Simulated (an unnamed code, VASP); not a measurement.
## SrNi3 in VASP and in the unnamed code

File INCAR:

```
SYSTEM = SrNi3
ALGO     = Normal         ! electronic algorithm
EDIFF    = 1E-6           ! SCF threshold, eV
ENCUT    = 520            ! plane-wave cutoff, eV
GGA      = PE             ! functional
ISIF     = 2              ! what is computed and relaxed
ISMEAR   = 0              ! smearing method
ISPIN    = 2              ! spin polarisation
LASPH    = .TRUE.         ! aspherical terms in the spheres
LCHARG   = .FALSE.        ! write CHGCAR
LMAXMIX  = 4              ! l up to which the mixer works
LORBIT   = 11             ! projections on sites
LREAL    = .FALSE.        ! projectors in reciprocal space
LWAVE    = .FALSE.        ! write WAVECAR
MAGMOM   = 0 0.44 0.44 0.44 ! initial moments
NBANDS   = 32             ! bands
NELM     = 150            ! most SCF steps
PREC     = Accurate       ! precision mode
SIGMA    = 0.05           ! smearing width, eV
```

File KPOINTS:

```
k-points
0
G
  8 8 8
  0 0 0
```

File POSCAR:

```
SrNi3
1.0
    3.9406581485      0.0000000000      0.0000000000
    0.0000000000      3.9406581485      0.0000000000
    0.0000000000      0.0000000000      3.9406581485
Sr Ni
1 3
Direct
    0.0000000000      0.0000000000      0.0000000000
    0.0000000000      0.5000000000      0.5000000000
    0.5000000000      0.5000000000      0.0000000000
    0.5000000000      0.0000000000      0.5000000000
```

Input for the unnamed code:

```yaml
crystal:
  lattice:
    - [3.9406581485, 0.0, 0.0]
    - [0.0, 3.9406581485, 0.0]
    - [0.0, 0.0, 3.9406581485]
  atoms:
    - { symbol: Sr, position: [0.0, 0.0, 0.0] }
    - { symbol: Ni, position: [0.0, 0.5, 0.5], spin: 0.44 }
    - { symbol: Ni, position: [0.5, 0.5, 0.0], spin: 0.44 }
    - { symbol: Ni, position: [0.5, 0.0, 0.5], spin: 0.44 }
basis:
  ecutwfc: 420
  ecutrho_ratio: 4
kpoints:
  mp_grid: { grid: [8, 8, 8] }
hamiltonian:
  xc: pbe
scf:
  occupations: { method: gaussian, width: 0.05 }
output:
  forces: true
  stress: true
  eigenvalues: true
  populations: true
magnetization:
  spin_polarized: true
```

Alike in both runs: task single point; functional PBE; k mesh 8 × 8 × 8; occupations gaussian, width 0.05 eV; collinear spin.

```csv
,VASP,unnamed code
version,VASP 6.6.1,unnamed code
potentials or method,"VASP PAW PBE potentials, release 64 (Sr_sv, Ni)","scalar-relativistic, plane waves, PAW"
plane-wave cutoff (eV),520,420
valence electrons in the cell,40,64
```

```tsv
	VASP	unnamed code	unnamed code less VASP
gap on the k mesh at the Fermi level (eV)	none	none	-
pressure (GPa)	4.0	3.4	-0.59
net moment per atom (μB)	0.27	0.27	0.000
size of the moment on the site where the two differ most (μB)	0.39	0.40	+0.009
```

Site moments also hang on the region over which each program counts them. A gap of «none» marks a metal or a gap that the smearing closes. With one functional, cell and mesh, what is left measures potentials, basis and numerics. VASP's potentials hold 40 valence electrons a cell and the unnamed code's 64, so a difference there can come from the potentials and not from the codes.

How long it took:

- unnamed code: 7.7 s of wall time on 2 threads of an Arm Neoverse V2, started by `dft run input.yaml --threads 2 --pin off --max-ram 2662MiB --backend cpu --events-out ev --progress --plain --runs-dir out`.

Each run was timed once on a shared host, so it is rough. A time includes anything else that the run computed. The unnamed code was a development build. These times show the scale of the cost.
